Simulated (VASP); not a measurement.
# GaN (P6_3mc) in VASP: single point with LDA

Aim: the single point of GaN with LDA.

Everything below comes from runs of VASP 6.6.1. Logs are shortened: lines on timing, memory, paths and dates and some standing lists are left out, and cuts for length are marked.

**1. The cell of the first run**

It takes space group P6_3mc (No. 186, hexagonal). Conventional cell: a = 3.152 Å, b = 3.152 Å, c = 5.138 Å, α = 90.00°, β = 90.00°, γ = 120.00°. Ga (site symmetry 3m) has 4 N at 1.93 Å within 2.6 Å. Within 2.6 Å of Ga (site symmetry 3m) lie 4 N at 1.93 Å. Within 2.6 Å of N (site symmetry 3m) lie 4 Ga at 1.93 Å. N (site symmetry 3m) has 4 Ga at 1.93 Å within 2.6 Å.

**2. Single point, LDA**

The input, INCAR:

```
ALGO = Normal
EDIFF = 1E-7
ENCUT = 520
ISIF = 2
ISMEAR = 0
LASPH = T
LCHARG = F
LREAL = Auto
LWAVE = F
NBANDS = 186
NELM = 80
PREC = Accurate
SIGMA = 0.01
```

The input, KPOINTS:

```
Automatic mesh
0
Gamma
  2 2 2
  0.5 0.5 0.5
```

The input, POSCAR:

```
GaN
1.0
    4.7276984762     -2.7295379879      5.1384824027
    0.0000000000      5.4590759758      5.1384824027
   -4.7276984762     -2.7295379879      5.1384824027
Ga N
18 18
Direct
    0.6108769884      0.2775436551      0.6108769884
    0.2775436551      0.6108769884      0.6108769884
    0.9442103218      0.2775436551      0.2775436551
    0.2775436551      0.2775436551      0.9442103218
    0.6108769884      0.6108769884      0.2775436551
    0.9442103218      0.9442103218      0.6108769884
    0.2775436551      0.9442103218      0.2775436551
    0.9442103218      0.6108769884      0.9442103218
    0.6108769884      0.9442103218      0.9442103218
    0.5553214329      0.5553214329      0.8886547662
    0.2219880995      0.8886547662      0.8886547662
    0.8886547662      0.5553214329      0.5553214329
    0.2219880995      0.5553214329      0.2219880995
    0.5553214329      0.8886547662      0.5553214329
    0.8886547662      0.2219880995      0.8886547662
    0.2219880995      0.2219880995      0.5553214329
    0.8886547662      0.8886547662      0.2219880995
    0.5553214329      0.2219880995      0.2219880995
    0.7363452338      0.4030119005      0.7363452338
    0.4030119005      0.7363452338      0.7363452338
    0.0696785671      0.4030119005      0.4030119005
    0.4030119005      0.4030119005      0.0696785671
    0.7363452338      0.7363452338      0.4030119005
    0.0696785671      0.0696785671      0.7363452338
    0.4030119005      0.0696785671      0.4030119005
    0.0696785671      0.7363452338      0.0696785671
    0.7363452338      0.0696785671      0.0696785671
    0.3474563449      0.3474563449      0.6807896782
    0.0141230116      0.6807896782      0.6807896782
    0.6807896782      0.3474563449      0.3474563449
    0.0141230116      0.3474563449      0.0141230116
    0.3474563449      0.6807896782      0.3474563449
    0.6807896782      0.0141230116      0.6807896782
    0.0141230116      0.0141230116      0.3474563449
    0.6807896782      0.6807896782      0.0141230116
    0.3474563449      0.0141230116      0.0141230116
```

Potentials or basis: VASP PAW LDA potentials, release 64 (Ga_d, N).

Command:

```console
> cat potpaw_LDA.64/Ga_d/POTCAR potpaw_LDA.64/N/POTCAR > POTCAR
> mpirun -np 1 vasp_std > vasp.out
```

OUTCAR:

```text
EDIFF = 1E-7
   ENCUT = 520
   ISIF = 2
   ISMEAR = 0
   LASPH = T
   LREAL = Auto
   NELM = 80
   PREC = Accurate

 ion  position               nearest neighbor table
   1  0.611  0.278  0.611-  28 1.93  30 1.93  33 1.93  19 1.93
   2  0.278  0.611  0.611-  29 1.93  32 1.93  28 1.93  20 1.93
   3  0.944  0.278  0.278-  31 1.93  34 1.93  30 1.93  21 1.93
   4  0.278  0.278  0.944-  31 1.93  36 1.93  28 1.93  22 1.93
   5  0.611  0.611  0.278-  35 1.93  32 1.93  30 1.93  23 1.93
   6  0.944  0.944  0.611-  34 1.93  33 1.93  29 1.93  24 1.93
[... 28 lines left out ...]
  35  0.681  0.681  0.014-   5 1.93   8 1.93   9 1.93  10 1.93
  36  0.347  0.014  0.014-   9 1.93   7 1.93   4 1.93  11 1.93

  LATTYP: Found a trigonal (rhomboedric) cell.
 ALAT       =     7.4970335408
 COS(alpha) =     0.2046640224

  Lattice vectors:

 A1 = (   4.7276984762,  -2.7295379879,   5.1384824027)
 A2 = (   0.0000000000,   5.4590759758,   5.1384824027)
 A3 = (  -4.7276984762,  -2.7295379879,   5.1384824027)

Analysis of symmetry for initial positions (statically):
=====================================================================
 Subroutine PRICEL returns following result:

  LATTYP: Found a hexagonal cell.
 ALAT       =     3.1517989843
 C/A-ratio  =     1.6303331617

  Lattice vectors:

 A1 = (  -3.1517989843,   0.0000000003,  -0.0000000005)
 A2 = (   1.5758994924,  -2.7295379879,   0.0000000005)
 A3 = (   0.0000000000,  -0.0000000005,   5.1384824032)

   9 primitive cells build up your supercell.

 Routine SETGRP: Setting up the symmetry group for a
 trigonal (rhombohedral) supercell.

 Subroutine GETGRP returns: Found  6 space group operations
 (whereof  6 operations were pure point group operations)
 out of a pool of 12 trial point group operations.

The static configuration has the point symmetry C_3v.

Analysis of symmetry for dynamics (positions and initial velocities):
=====================================================================
 Subroutine PRICEL returns following result:

  LATTYP: Found a hexagonal cell.
 ALAT       =     3.1517989843
 C/A-ratio  =     1.6303331617

  Lattice vectors:

 A1 = (  -3.1517989843,   0.0000000003,  -0.0000000005)
 A2 = (   1.5758994924,  -2.7295379879,   0.0000000005)
 A3 = (   0.0000000000,  -0.0000000005,   5.1384824032)

   9 primitive cells build up your supercell.

 Routine SETGRP: Setting up the symmetry group for a
[... 96 lines left out ...]
   TEBEG  =    0.0;   TEEND  =   0.0 temperature during run
   PSTRESS=    0.0 pullay stress
   NELECT =     324.0000    total number of electrons
   NUPDOWN=      -1.0000    fix difference up-down
   EMIN   =  10.00;   EMAX   =-10.00  energy-range for DOS
   EFERMI =   0.00;   METHOD = LEGACY
   ISMEAR =     0;   SIGMA  =   0.01  broadening in eV -4-tet -1-fermi 0-gaus
   EFERMI_NEDOS =   21; number of points for ismear=-14 and -15
   IALGO  =     38    algorithm
   IMIX   =      4    mixing-type and parameters
     AMIX     =   0.40;   BMIX     =  1.00
     AMIX_MAG =   1.60;   BMIX_MAG =  1.00
  volume/ion in A,a.u.               =      11.05        74.58
  Fermi-wavevector in a.u.,A,eV,Ry     =   1.528791  2.888996 31.799568  2.337202
  Thomas-Fermi vector in A             =   2.636501
   LORBIT       =      0    0 simple, 1 ext, 2 COOP (PROOUT), +10 PAW based schemes
   GGA     = CA    functional components
   LHFCALC =     F    Hartree Fock is set to
   AEXX    =    0.0000 exact exchange contribution
   IVDW    =     0    specifies the selected vdW correction
   LEPSILON=     F    determine dielectric tensor
   LRPA    =     F    only Hartree local field effects (RPA)
 non-spin polarized calculation
 Gauss-broadening in eV      SIGMA  =   0.01
  energy-cutoff  :      520.00
  volume of cell :      397.86
 maximum number of plane-waves:     10720
   NGX = 27   NGY = 27   NGZ = 27

 number of electron     324.0000011 magnetization

 Free energy of the ion-electron system (eV)
  ---------------------------------------------------
  ext. energy  EPLUGINS =         0.00000000
  ---------------------------------------------------
  free energy    TOTEN  =      -251.18105208 eV

  energy without entropy =     -251.18105208  energy(sigma->0) =     -251.18105208

 E-fermi :   5.3353     XC(G=0): -12.2984

 val. band max:        5.2772667719   @ k =   0.2500   0.2500   0.2500
 cond. band min:       8.7377130393   @ k =   0.2500   0.2500   0.2500
 fundamental gap:      3.4604462674
 Fermi energy:         5.3353022683

 k-point     1 :       0.2500    0.2500    0.2500
  band No.  band energies     occupation
      1     -10.5114      2.00000
      2      -9.9074      2.00000
      3      -9.9074      2.00000
      4      -9.9074      2.00000
      5      -9.7960      2.00000
      6      -9.7137      2.00000
[... 166 lines left out ...]
    173      10.6773      0.00000
    174      11.2025      0.00000

 k-point     2 :      -0.2500    0.2500    0.2500
  band No.  band energies     occupation
      1     -10.4049      2.00000
      2     -10.0335      2.00000
      3      -9.9207      2.00000
      4      -9.9207      2.00000
      5      -9.8261      2.00000
      6      -9.7087      2.00000
[... 166 lines left out ...]
    173      11.0469      0.00000
    174      11.1124      0.00000
 [bands above 174 left out]

------------------------ aborting loop because EDIFF is reached ----------------------------------------

  FORCE on cell =-STRESS in cart. coord.  units (eV):
  Direction    XX          YY          ZZ          XY          YZ          ZX
  --------------------------------------------------------------------------------------
  -------------------------------------------------------------------------------------
  Total        2.8191242      2.8191242      2.6427430      0.0000000     -0.0000000     -0.0000000
  in kB       11.3527155     11.3527155     10.6424221      0.0000000     -0.0000000     -0.0000000
  external PRESSURE =      11.1159510 kB  Pullay stress =       0.0000000 kB

 VOLUME and BASIS-vectors are now :
 -----------------------------------------------------------------------------
  energy-cutoff  :      520.00
  volume of cell :      397.86
      direct lattice vectors                 reciprocal lattice vectors
     4.727698476 -2.729537988  5.138482403     0.105759706 -0.061060395  0.064869996
     0.000000000  5.459075976  5.138482403     0.000000000  0.122120789  0.064869996
    -4.727698476 -2.729537988  5.138482403    -0.105759706 -0.061060395  0.064869996

 POSITION                                       TOTAL-FORCE (eV/Angst)
 -----------------------------------------------------------------------------------
      0.00000     -1.81969      7.70411        -0.000000     -0.000000      0.002405
     -1.57590      0.90985      7.70411        -0.000000      0.000000      0.002405
      3.15180     -1.81969      7.70411        -0.000000     -0.000000      0.002405
     -3.15180     -1.81969      7.70411        -0.000000     -0.000000      0.002405
      1.57590      0.90985      7.70411        -0.000000     -0.000000      0.002405
      1.57590      0.90985     12.84260        -0.000000     -0.000000      0.002405
[... 28 lines left out ...]
      3.15180      1.81969      7.06902         0.000000     -0.000000     -0.000733
      1.57590     -0.90985      1.93054        -0.000000     -0.000000     -0.000733
 -----------------------------------------------------------------------------------
    total drift:                               -0.000000     -0.000000      0.024802

  FREE ENERGIE OF THE ION-ELECTRON SYSTEM (eV)
  ---------------------------------------------------
  free  energy   TOTEN  =      -251.1810520832 eV

  energy  without entropy=     -251.1810520832  energy(sigma->0) =     -251.18105208
```

stdout:

```text
POSCAR found type information on POSCAR GaN
 POSCAR found :  2 types and      36 ions
 scaLAPACK will be used
 LDA part: xc-table for (Slater(with rela. corr.)+CA(PZ))
 , standard interpolation
 POSCAR, INCAR and KPOINTS ok, starting setup
 FFT: planning ... GRIDC
 FFT: planning ... GRID_SOFT
 FFT: planning ... GRID
 WAVECAR not read
 entering main loop
```

It took 13 min on 1 thread of AMD EPYC 7R13, shared host; peak memory 0.36 GiB.

What came out:

| Quantity | Value |
| --- | --- |
| Free energy | -251.1811 eV |
| Pressure | 1.1 GPa |
| Largest force | 0.004 eV/Å |
| Band gap on the k mesh | 3.46 eV |

Forces in eV/Å, atoms in the order of the input:
```
Ga   0.000  0.000  0.002
Ga   0.000  0.000  0.002
Ga   0.000  0.000  0.002
Ga   0.000  0.000  0.002
Ga   0.000  0.000  0.002
Ga   0.000  0.000  0.002
Ga   0.000  0.000  0.002
Ga   0.000  0.000  0.002
Ga   0.000  0.000  0.002
Ga   0.000  0.000  0.002
Ga   0.000  0.000  0.002
Ga   0.000  0.000  0.002
Ga   0.000  0.000  0.002
Ga   0.000  0.000  0.002
Ga   0.000  0.000  0.002
Ga   0.000  0.000  0.002
Ga   0.000  0.000  0.002
Ga   0.000  0.000  0.002
N    0.000  0.000 -0.004
N    0.000  0.000 -0.004
N    0.000  0.000 -0.004
N    0.000  0.000 -0.004
N    0.000  0.000 -0.004
N    0.000  0.000 -0.004
N    0.000  0.000 -0.004
N    0.000  0.000 -0.004
N    0.000  0.000 -0.004
N    0.000  0.000 -0.001
N    0.000  0.000 -0.001
N    0.000  0.000 -0.001
N    0.000  0.000 -0.001
N    0.000  0.000 -0.001
N    0.000  0.000 -0.001
N    0.000  0.000 -0.001
N    0.000  0.000 -0.001
N    0.000  0.000 -0.001
```

Levels at points of the mesh, in eV from the valence-band top:
| k point | band 160 | band 161 | band 162 | band 163 | band 164 | band 165 |
| --- | --- | --- | --- | --- | --- | --- |
| (0.25, 0.25, 0.25) | -0.66 | 0.00 | 0.00 | 3.46 | 4.66 | 4.75 |
